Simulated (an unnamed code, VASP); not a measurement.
## One calculation of BaTe, two programs

The input POSCAR:

```
BaTe
1.0
    5.9702102791      0.0000000000      0.0000000000
   -2.9851051396      5.1703537676      0.0000000000
    0.0000000000      0.0000000000      7.0024277399
Ba Te
2 2
Direct
    0.6666666667      0.3333333333      0.0625865676
    0.3333333333      0.6666666667      0.5625865676
    0.6666666667      0.3333333333      0.5626134324
    0.3333333333      0.6666666667      0.0626134324
```

INCAR.step1

```
SYSTEM = BaTe
ALGO     = Normal         ! electronic algorithm
EDIFF    = 1E-5           ! SCF threshold, eV
ENCUT    = 520            ! plane-wave cutoff, eV
GGA      = PE             ! functional
ISIF     = 2              ! what is computed and relaxed
ISMEAR   = 0              ! smearing method
KPAR     = 2            
LASPH    = .True.         ! aspherical terms in the spheres
LREAL    = .False.        ! projectors in reciprocal space
LWAVE    = .True.         ! write WAVECAR
NBANDS   = 24             ! bands
NELM     = 80             ! most SCF steps
PREC     = Accurate       ! precision mode
SIGMA    = 0.05           ! smearing width, eV
```

INCAR.step2

```
SYSTEM = BaTe
ALGO     = Normal         ! electronic algorithm
EDIFF    = 1E-6           ! SCF threshold, eV
ENCUT    = 520            ! plane-wave cutoff, eV
GGA      = PE             ! functional
HFSCREEN = 0.2079         ! screening, 1/A
ISIF     = 2              ! what is computed and relaxed
ISMEAR   = 0              ! smearing method
ISTART   = 1            
KPAR     = 2            
LASPH    = .True.         ! aspherical terms in the spheres
LCHARG   = .True.         ! write CHGCAR
LHFCALC  = .True.         ! exact exchange
LREAL    = .False.        ! projectors in reciprocal space
LVHAR    = .True.       
LWAVE    = .False.        ! write WAVECAR
NBANDS   = 24             ! bands
NELM     = 80             ! most SCF steps
PREC     = Accurate       ! precision mode
PRECFOCK = Normal       
SIGMA    = 0.05           ! smearing width, eV
```

Contents of KPOINTS:

```
k-points
0
Gamma
  4 4 4
  0 0 0
```

Input for the unnamed code:

```yaml
crystal:
  lattice:
    - [5.9702102791, 0.0, 0.0]
    - [-2.9851051396, 5.1703537676, 0.0]
    - [0.0, 0.0, 7.0024277399]
  atoms:
    - { symbol: Ba, position: [0.6666666667, 0.3333333333, 0.0625865676] }
    - { symbol: Ba, position: [0.3333333333, 0.6666666667, 0.5625865676] }
    - { symbol: Te, position: [0.6666666667, 0.3333333333, 0.5626134324] }
    - { symbol: Te, position: [0.3333333333, 0.6666666667, 0.0626134324] }
basis:
  ecutwfc: 420
  ecutrho_ratio: 4
kpoints:
  mp_grid: { grid: [4, 4, 4] }
hamiltonian:
  xc: hse06
scf:
  occupations: { method: gaussian, width: 0.05 }
output:
  forces: true
  stress: true
  eigenvalues: true
  populations: true
  write_density: true
  write_potential: true
  elf: true
  volumetric_format: npy
```

Alike in both runs: task single point; functional HSE06; k mesh 4 × 4 × 4; occupations gaussian, width 0.05 eV; no spin polarisation.

```csv
,VASP,unnamed code
version,VASP 6.6.1,unnamed code
potentials or method,"VASP PAW PBE potentials, release 64 (Ba_sv, Te)","scalar-relativistic, plane waves, PAW"
plane-wave cutoff (eV),520,420
valence electrons in the cell,32,52
```

VASP gave:

| Item | Value |
| --- | --- |
| gap on the k mesh at the Fermi level (eV) | 2.78 |
| least direct gap on the mesh (eV) | 2.99 |
| pressure (GPa) | 0.0 |
| traceless stress, the component that is largest in VASP (GPa) | -0.02 |

Which values does the unnamed code return?

gap on the k mesh at the Fermi level (eV): 2.82; least direct gap on the mesh (eV): 3.06; pressure (GPa): -0.2; traceless stress, the component that is largest in VASP (GPa): -0.06.

The functional is the same, so the differences come from potentials, cutoffs and numerics. VASP's potentials hold 32 valence electrons a cell and the unnamed code's 52, so a difference there can come from the potentials and not from the codes. The unnamed code's warnings: stress exchange threshold loose, stress scf threshold loose.

Spin-orbit coupling is off throughout.

Run times:

- unnamed code: 99 s of wall time on 2 threads of an Arm Neoverse V2, started by `dft run input.yaml --threads 2 --pin off --max-ram 2662MiB --backend cpu --events-out ev --progress --plain --runs-dir out`.

Each time is that of a single run on a shared host, so it is rough. A run may also have computed things that aren't shown. The unnamed code was a development build.
